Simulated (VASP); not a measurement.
# AlN (P6_3/mmc) in VASP: further runs, part 2 of 2

VASP 6.6.1. Earlier steps stand in the parts before.

### Step 3. Dielectric tensor, r2SCAN

This run uses another cell than the first one, of 8.41 Å³/atom.

File INCAR:

```
SYSTEM = AlN
ALGO     = Normal         ! electronic algorithm
EDIFF    = 1E-8           ! SCF threshold, eV
ENCUT    = 520            ! plane-wave cutoff, eV
ISIF     = 2              ! what is computed and relaxed
ISMEAR   = 0              ! smearing method
LASPH    = .TRUE.         ! aspherical terms in the spheres
LCALCEPS = .TRUE.       
LCHARG   = .FALSE.        ! write CHGCAR
LMIXTAU  = .TRUE.       
LREAL    = .FALSE.        ! projectors in reciprocal space
LWAVE    = .FALSE.        ! write WAVECAR
METAGGA  = R2SCAN         ! meta-GGA
NELM     = 60             ! most SCF steps
PREC     = Accurate       ! precision mode
SIGMA    = 0.01           ! smearing width, eV
```

File KPOINTS:

```
k-points
0
G
  9 9 4
  0 0 0
```

File POSCAR:

```
AlN
1.0
    2.8328531496      0.0000000000      0.0000000000
   -1.4164265748      2.4533227928      0.0000000000
    0.0000000000      0.0000000000      4.8410108813
Al N
2 2
Direct
    0.0000000000      0.0000000000      0.0000000000
    0.0000000000      0.0000000000      0.5000000000
    0.3333333333      0.6666666667      0.2500000000
    0.6666666667      0.3333333333      0.7500000000
```

Potentials or basis: VASP PAW PBE potentials, release 64 (Al, N).

Started as:

```bash
$ cat potpaw_PBE.64/Al/POTCAR potpaw_PBE.64/N/POTCAR > POTCAR
$ mpirun -np 1 vasp_std > vasp.out
```

OUTCAR:

```text
SYSTEM = AlN
   EDIFF = 1E-8
   ENCUT = 520
   ISIF = 2
   ISMEAR = 0
   LASPH = .TRUE.
   LREAL = .FALSE.
   METAGGA = R2SCAN
   NELM = 60
   PREC = Accurate

 ion  position               nearest neighbor table
   1  0.000  0.000  0.000-   3 2.03   4 2.03   4 2.03   3 2.03   4 2.03   3 2.03   2 2.42   2 2.42

   2  0.000  0.000  0.500-   3 2.03   4 2.03   4 2.03   3 2.03   4 2.03   3 2.03   1 2.42   1 2.42

   3  0.333  0.667  0.250-   1 2.03   2 2.03   1 2.03   2 2.03   1 2.03   2 2.03
   4  0.667  0.333  0.750-   1 2.03   2 2.03   1 2.03   2 2.03   1 2.03   2 2.03

  LATTYP: Found a hexagonal cell.
 ALAT       =     2.8328531496
 C/A-ratio  =     1.7088816912

  Lattice vectors:

 A1 = (   2.8328531496,   0.0000000000,   0.0000000000)
 A2 = (  -1.4164265748,   2.4533227928,   0.0000000000)
 A3 = (   0.0000000000,   0.0000000000,   4.8410108813)

Analysis of symmetry for initial positions (statically):
=====================================================================
 Subroutine PRICEL returns:
 Original cell was already a primitive cell.

 Routine SETGRP: Setting up the symmetry group for a
 hexagonal supercell.

 Subroutine GETGRP returns: Found 24 space group operations
 (whereof 12 operations were pure point group operations)
 out of a pool of 24 trial point group operations.

The static configuration has the point symmetry D_3d.
 The point group associated with its full space group is D_6h.

Analysis of symmetry for dynamics (positions and initial velocities):
=====================================================================
 Subroutine PRICEL returns:
 Original cell was already a primitive cell.

 Routine SETGRP: Setting up the symmetry group for a
 hexagonal supercell.

 Subroutine GETGRP returns: Found 24 space group operations
 (whereof 12 operations were pure point group operations)
 out of a pool of 24 trial point group operations.

The dynamic configuration has the point symmetry D_3d.
 The point group associated with its full space group is D_6h.

 Subroutine INISYM returns: Found 24 space group operations
 (whereof 12 operations are pure point group operations),
 and found     1 'primitive' translations

----------------------------------------------------------------------------------------

                                     Primitive cell

  volume of cell :      33.6446

  direct lattice vectors                    reciprocal lattice vectors
     2.832853150  0.000000000  0.000000000     0.353001002  0.203805223  0.000000000
    -1.416426575  2.453322793  0.000000000     0.000000000  0.407610447  0.000000000
     0.000000000  0.000000000  4.841010881     0.000000000  0.000000000  0.206568426

  length of vectors
     2.832853150  2.832853150  4.841010881     0.407610447  0.407610447  0.206568426

  position of ions in fractional coordinates (direct lattice)
     0.000000000  0.000000000  0.000000000
     0.000000000  0.000000000  0.500000000
     0.333333333  0.666666667  0.250000000
     0.666666667  0.333333333  0.750000000

  ion indices of the primitive-cell ions
   primitive index   ion index
                 1           1
                 2           2
                 3           3
                 4           4

[... 103 lines left out ...]
 non-spin polarized calculation
 Gauss-broadening in eV      SIGMA  =   0.01
  energy-cutoff  :      520.00
  volume of cell :       33.64
 maximum number of plane-waves:       924
 NGX is ok and might be reduce to    24

 Total electronic dipole moment: p[elc]=(    -0.00000    -0.00000    -0.00000 ) |e| Angst

 number of electron      15.9999999 magnetization

 Free energy of the ion-electron system (eV)
  ---------------------------------------------------
  ext. energy  EPLUGINS =         0.00000000
  ---------------------------------------------------
  free energy    TOTEN  =       -37.10717600 eV

  energy without entropy =      -37.10717600  energy(sigma->0) =      -37.10717600

 E-fermi :   9.6796     XC(G=0): -12.7766

 val. band max:        9.6199080973   @ k =   0.0000   0.0000   0.0000
 cond. band min:   10000.0000000000   @ k =   0.0000   0.0000   0.0000
 fundamental gap:   9990.3800919027
 Fermi energy:         9.6796393859

 k-point     1 :       0.0000    0.0000    0.0000
  band No.  band energies     occupation
      1      -8.7589      2.00000
      2      -5.8600      2.00000
      3       0.8699      2.00000
      4       8.6949      2.00000
      5       8.6949      2.00000
      6       9.0394      2.00000
      7       9.6199      2.00000
      8       9.6199      2.00000
      9   10000.0000      0.00000
     10   10000.0000      0.00000
     11   10000.0000      0.00000
     12   10000.0000      0.00000
[... 331 lines left out ...]
 k-point    24 :       0.3333    0.3333    0.2500
  band No.  band energies     occupation
      1      -4.7411      2.00000
      2      -4.7411      2.00000
      3       2.5383      2.00000
      4       3.6743      2.00000
      5       3.6743      2.00000
      6       4.2722      2.00000
      7       6.9810      2.00000
      8       6.9810      2.00000
      9   10000.0000      0.00000
     10   10000.0000      0.00000
     11   10000.0000      0.00000
     12   10000.0000      0.00000

 [... further k-points ...]

------------------------ aborting loop because EDIFF is reached ----------------------------------------

            Ionic dipole moment: p[ion]=(     0.00000     0.00000    -7.26152 ) |e| Angst

 Total electronic dipole moment: p[elc]=(    -0.00000    -0.00000     0.00731 ) |e| Angst

 MACROSCOPIC STATIC DIELECTRIC TENSOR (including local field effects)
 ------------------------------------------------------
           4.797969    -0.000000     0.000000
           0.000000     4.797969     0.000000
           0.000000    -0.000000     4.931837
 ------------------------------------------------------

 PIEZOELECTRIC TENSOR (including local field effects) (e Angst)
          XX          YY          ZZ          XY          YZ          ZX
  --------------------------------------------------------------------------------
  x     0.00000     0.00000     0.00000     0.00000     0.00000     0.00000
  y     0.00000     0.00000     0.00000     0.00000     0.00000     0.00000
  z     0.00000     0.00000     0.00000     0.00000     0.00000     0.00000

 PIEZOELECTRIC TENSOR (including local field effects) (C/m^2)
          XX          YY          ZZ          XY          YZ          ZX
  --------------------------------------------------------------------------------
  x     0.00000     0.00000     0.00000     0.00000     0.00000     0.00000
  y     0.00000     0.00000     0.00000     0.00000     0.00000     0.00000
  z     0.00000     0.00000     0.00000     0.00000     0.00000     0.00000

 BORN EFFECTIVE CHARGES (including local field effects) (in |e|, cummulative output)
 ---------------------------------------------------------------------------------
 ion    1
    1     2.88522     0.00000    -0.00000
    2    -0.00000     2.88522    -0.00000
    3     0.00000     0.00000     2.92635
 ion    2
    1     2.88522     0.00000     0.00000
    2    -0.00000     2.88522     0.00000
    3    -0.00000     0.00000     2.92635
 ion    3
    1    -2.88522     0.00000     0.00000
    2     0.00000    -2.88522     0.00000
    3    -0.00000     0.00000    -2.92635
 ion    4
    1    -2.88522     0.00000     0.00000
    2     0.00000    -2.88522     0.00000
    3     0.00000     0.00000    -2.92635

  FORCE on cell =-STRESS in cart. coord.  units (eV):
  Direction    XX          YY          ZZ          XY          YZ          ZX
  --------------------------------------------------------------------------------------
  -------------------------------------------------------------------------------------
  Total       -0.1456162     -0.1456162     -0.1806857     -0.0000000     -0.0000000      0.0000000
  in kB       -6.9343460     -6.9343460     -8.6043776     -0.0000000     -0.0000000      0.0000000
  external PRESSURE =      -7.4910232 kB  Pullay stress =       0.0000000 kB

 VOLUME and BASIS-vectors are now :
 -----------------------------------------------------------------------------
  energy-cutoff  :      520.00
  volume of cell :       33.64
      direct lattice vectors                 reciprocal lattice vectors
     2.832853150  0.000000000  0.000000000     0.353001002  0.203805223  0.000000000
    -1.416426575  2.453322793  0.000000000     0.000000000  0.407610447  0.000000000
     0.000000000  0.000000000  4.841010881     0.000000000  0.000000000  0.206568426

 POSITION                                       TOTAL-FORCE (eV/Angst)
 -----------------------------------------------------------------------------------
      0.00000      0.00000      0.00000        -0.000000      0.000000      0.000000
      0.00000      0.00000      2.42051        -0.000000      0.000000      0.000000
     -0.00000      1.63555      1.21025         0.000000     -0.000000     -0.000000
      1.41643      0.81777      3.63076        -0.000000      0.000000      0.000000
 -----------------------------------------------------------------------------------
    total drift:                               -0.000000      0.000000     -0.000000

  FREE ENERGIE OF THE ION-ELECTRON SYSTEM (eV)
  ---------------------------------------------------
  free  energy   TOTEN  =       -37.1071759958 eV

  energy  without entropy=      -37.1071759958  energy(sigma->0) =      -37.10717600
```

Wall time 10 min (1 thread of Intel Xeon 6975P-C (Granite Rapids), shared host); peak memory 0.33 GiB.

What came out:

| Property | Result |
| --- | --- |
| Band gap on the k mesh | 5.88 eV (least direct gap 5.96 eV) |
| Electronic dielectric tensor (diagonal) | 4.80, 4.80, 4.93 |
| Born charges (mean of the diagonal) | Al +2.90; N -2.90 e |

Levels at points of the mesh, in eV from the valence-band top:
```csv
k point,band 5,band 6,band 7,band 8,band 9,band 10,band 11,band 12
"(0.00, 0.00, 0.00)",-0.92,-0.58,0.00,0.00,5.96,7.08,9.60,13.39
"(0.00, 0.00, 0.50)",-0.48,-0.48,-0.48,-0.48,7.38,7.38,11.38,11.38
```

Electronic dielectric tensor:
```
4.80 0.00 0.00
0.00 4.80 0.00
0.00 0.00 4.93
```

Born effective charge tensors (e):
atom 1, Al
```
2.89 0.00 0.00
0.00 2.89 0.00
0.00 0.00 2.93
```
atom 2, Al
```
2.89 0.00 0.00
0.00 2.89 0.00
0.00 0.00 2.93
```
atom 3, N
```
-2.89  0.00  0.00
 0.00 -2.89  0.00
 0.00  0.00 -2.93
```
atom 4, N
```
-2.89  0.00  0.00
 0.00 -2.89  0.00
 0.00  0.00 -2.93
```

Dipole moments of the cell (e·Å, modulo the quantum): ionic 0.000, 0.000, -7.262; electronic 0.000, 0.000, 0.007

Caveat: the PAW data sets were made with another functional, which shifts forces and pressure a little.

The gap in the log of VASP goes by the Fermi energy; the results here count the filled bands.